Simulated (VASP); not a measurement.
A run of VASP 6.6.1:

The input INCAR:

```
SYSTEM = GaAs
  PREC = Accurate
  ENCUT = 600
  EDIFF = 1E-7
  ISMEAR = 0
  SIGMA = 0.03
  LREAL = .False.
  LASPH = .True.
  NELM = 80
  ALGO = Normal
  ISIF = 3
  LWAVE = .False.
  LCHARG = .False.
  GGA = PS
  IBRION = 2
  NSW = 90
  EDIFFG = -0.005
  KPAR = 4
```

The input KPOINTS:

```
regular mesh
0
Gamma
  12 12 5
  0 0 0
```

The input POSCAR:

```
GaAs                                    
1.0
    3.9903178739      0.0000000000      0.0000000000
   -1.9951589370      3.4557166546      0.0000000000
   -0.0000000000      0.0000000000      6.5784331285
  Ga              As            
     2     2
Direct
     0.3333333300000021    0.6666666699999979    0.0000184697504573
     0.6666666699999979    0.3333333300000021    0.5000184697504574
     0.3333333300000021    0.6666666699999979    0.3739815302495450
     0.6666666699999979    0.3333333300000021    0.8739815302495449
```

Potentials or basis: VASP PAW PBE potentials, release 64 (Ga_d, As).

Run with:

```sh
$ cat potpaw_PBE.64/Ga_d/POTCAR potpaw_PBE.64/As/POTCAR > POTCAR
$ mpirun -np 4 vasp_std > vasp.out
```

Hardware: 4 MPI ranks on Intel(R) Xeon(R) Platinum 8259CL CPU @ 2.50GHz (Skylake/Cascade Lake), with other jobs on the host.

Q: How long does it take, and how much memory?

A: Run time: 38 s on 4 MPI ranks on Intel(R) Xeon(R) Platinum 8259CL CPU @ 2.50GHz (Skylake/Cascade Lake) (shared host), peak memory 0.31 GiB a rank. Counts: scf iterations 15, k points 57, ion steps 1.
